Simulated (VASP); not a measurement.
Wanted: the native input for a VASP 6.6.1 run.

```yaml
Task: single point
Functional: PBE
Potentials_or_basis: VASP PAW PBE potentials, release 64 (Si, Te)
Cutoff: 500 eV
k_mesh: 12 × 12 × 12
Occupations: gaussian, width 0.1 eV
Spin: no spin polarisation
Dipole_correction: no
Further_INCAR_settings: ALGO = Normal; EDIFF = 1e-06; NBANDS = 19
```

The structure of SiTe3 lies in POSCAR:

```
SiTe3
1.0
    0.0000000000      3.7228600334      3.7228600334
    3.7228600334      0.0000000000      3.7228600334
    3.7228600334      3.7228600334      0.0000000000
Si Te
1 3
Direct
    0.0000000000      0.0000000000      0.0000000000
    0.7500000000      0.7500000000      0.7500000000
    0.5000000000      0.5000000000      0.5000000000
    0.2500000000      0.2500000000      0.2500000000
```

The cell was generated, and may not be a known phase.

These files were run (other wordings do the same):

INCAR

```
  ALGO = Normal
  EDIFF = 1E-6
  ENCUT = 500
  GGA = PE
  GGA_COMPAT = False
  ISIF = 2
  ISMEAR = 0
  LASPH = True
  LCHARG = False
  LREAL = False
  LWAVE = False
  NBANDS = 19
  NELM = 120
  PREC = Accurate
  SIGMA = 0.1
```

KPOINTS

```
k-points
0
Gamma
  12 12 12
```

Potentials or basis: VASP PAW PBE potentials, release 64 (Si, Te).

Command:

```bash
$ cat potpaw_PBE.64/Si/POTCAR potpaw_PBE.64/Te/POTCAR > POTCAR
$ mpirun -np 1 vasp_std > vasp.out
```

Results of the run:

* Pressure: -0.1 GPa
* Band gap on the k mesh: zero (bands 11 and 12 overlap by 2.56 eV)

Caveat: spin-orbit coupling is left out, which moves the levels of the heavy elements.

Run time: 78 s on 1 thread of Intel Xeon 8481C, on a shared host, peak memory 0.31 GiB.
